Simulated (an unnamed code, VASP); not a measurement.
# Two plane-wave programs on Mg2CdN2

The input INCAR:

```
SYSTEM = Mg2CdN2
PREC = Accurate ; ENCUT = 520
EDIFF = 1E-7 ; ISMEAR = 0
SIGMA = 0.03 ; LREAL = .FALSE.
LASPH = .TRUE. ; NELM = 100
ALGO = Normal ; ISIF = 2
LWAVE = .FALSE. ; LCHARG = .FALSE.
NBANDS = 21
```

The input KPOINTS:

```
Automatic mesh
0
G
  12 12 6
  0 0 0
```

File POSCAR:

```
Mg2CdN2
1.0
    3.5528825911      0.0000000000      0.0000000000
   -1.7764412955      3.0768865806      0.0000000000
    0.0000000000      0.0000000000      5.5051245259
Mg Cd N
2 1 2
Direct
    0.6666666667      0.3333333333      0.1534420000
    0.3333333333      0.6666666667      0.8465580000
    0.0000000000      0.0000000000      0.5000000000
    0.6666666667      0.3333333333      0.7722310000
    0.3333333333      0.6666666667      0.2277690000
```

Input for the unnamed code:

```yaml
crystal:
  lattice:
    - [3.5528825911, 0.0, 0.0]
    - [-1.7764412955, 3.0768865806, 0.0]
    - [0.0, 0.0, 5.5051245259]
  atoms:
    - { symbol: Mg, position: [0.6666666667, 0.3333333333, 0.153442] }
    - { symbol: Mg, position: [0.3333333333, 0.6666666667, 0.846558] }
    - { symbol: Cd, position: [0.0, 0.0, 0.5] }
    - { symbol: "N", position: [0.6666666667, 0.3333333333, 0.772231] }
    - { symbol: "N", position: [0.3333333333, 0.6666666667, 0.227769] }
basis:
  ecutwfc: 420
kpoints:
  mp_grid: { grid: [12, 12, 6] }
hamiltonian:
  xc: lda
scf:
  occupations: { method: gaussian, width: 0.03 }
output:
  forces: true
  stress: true
  eigenvalues: true
```

Change from the starting cell: strain +0.000 along x and y, -0.080 along z, atoms carried along.

Alike in both runs: task single point; functional LDA; k mesh 12 × 12 × 6; occupations gaussian, width 0.03 eV; no spin polarisation.

|  | VASP | unnamed code |
| --- | --- | --- |
| version | VASP 6.6.1 | unnamed code |
| potentials or method | VASP PAW LDA potentials, release 64 (Mg, Cd, N) | scalar-relativistic, plane waves, PAW |
| plane-wave cutoff (eV) | 520 | 420 |
| valence electrons in the cell | 26 | 50 |

The unnamed code gave:

- gap on the k mesh at the Fermi level (eV): 0.70
- least direct gap on the mesh (eV): 1.07
- pressure (GPa): 0.4
- traceless stress, the component that is largest in VASP (GPa): 6.03
- rms of the force components (eV/Å): 0.200

Task: Estimate VASP's values.

Result: gap on the k mesh at the Fermi level (eV): 0.71; least direct gap on the mesh (eV): 1.07; pressure (GPa): 0.0; traceless stress, the component that is largest in VASP (GPa): 5.92; rms of the force components (eV/Å): 0.176.

LDA's correlation is that of Perdew and Zunger in VASP and of Perdew and Wang (1992) in the unnamed code. Atom by atom the forces differ by 0.023 eV/Å (rms over components). VASP's potentials hold 26 valence electrons a cell and the unnamed code's 50, so a difference there can come from the potentials and not from the codes.
